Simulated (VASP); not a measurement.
Input of a VASP 6.6.1 run:

The input INCAR:

```
PREC = Accurate
ENCUT = 520
EDIFF = 1E-7
ISMEAR = 0
SIGMA = 0.1
LREAL = False
LASPH = True
NELM = 100
ALGO = Normal
ISIF = 2
LWAVE = False
LCHARG = False
GGA = PE
NBANDS = 24
```

File KPOINTS:

```
regular mesh
0
Gamma
  4 4 4
```

Contents of POSCAR:

```
Sc2AsSe
1.0
    4.3007542489      0.0000000000      0.0000000000
    0.0000000000      4.3007542489      0.0000000000
    0.0000000000      0.0000000000      6.0630200034
Sc As Se
2 1 1
Direct
    0.0000000000      0.5000000000      0.2576924587
    0.5000000000      0.0000000000      0.7423075413
    0.5000000000      0.5000000000      0.5000000000
    0.0000000000      0.0000000000      0.0000000000
```

Potentials or basis: VASP PAW PBE potentials, release 64 (Sc_sv, As, Se).

Launch:

```console
$ cat potpaw_PBE.64/Sc_sv/POTCAR potpaw_PBE.64/As/POTCAR potpaw_PBE.64/Se/POTCAR > POTCAR
$ mpirun -np 1 vasp_std > vasp.out
```

Estimate the largest force.

0.005 eV/Å.

Predict the band gap on the k mesh.

zero (an odd number of electrons rules out a gap without spin polarisation).

Forces on the atoms (eV/Å):
```
Sc   0.000  0.000  0.005
Sc   0.000  0.000 -0.005
As   0.000  0.000  0.000
Se   0.000  0.000  0.000
```

Caveat: the k points lie up to 0.37 Å⁻¹ apart, too coarse for converged energies and pressures of a metal; an odd number of electrons without spin polarisation forces a metal; a magnetic or distorted state may lie lower.

Time and hardware: the PBE single point behind this (4 atoms in its input) took 37 s of wall time on one MPI rank of Intel Xeon 8481C. The host was shared with other jobs.
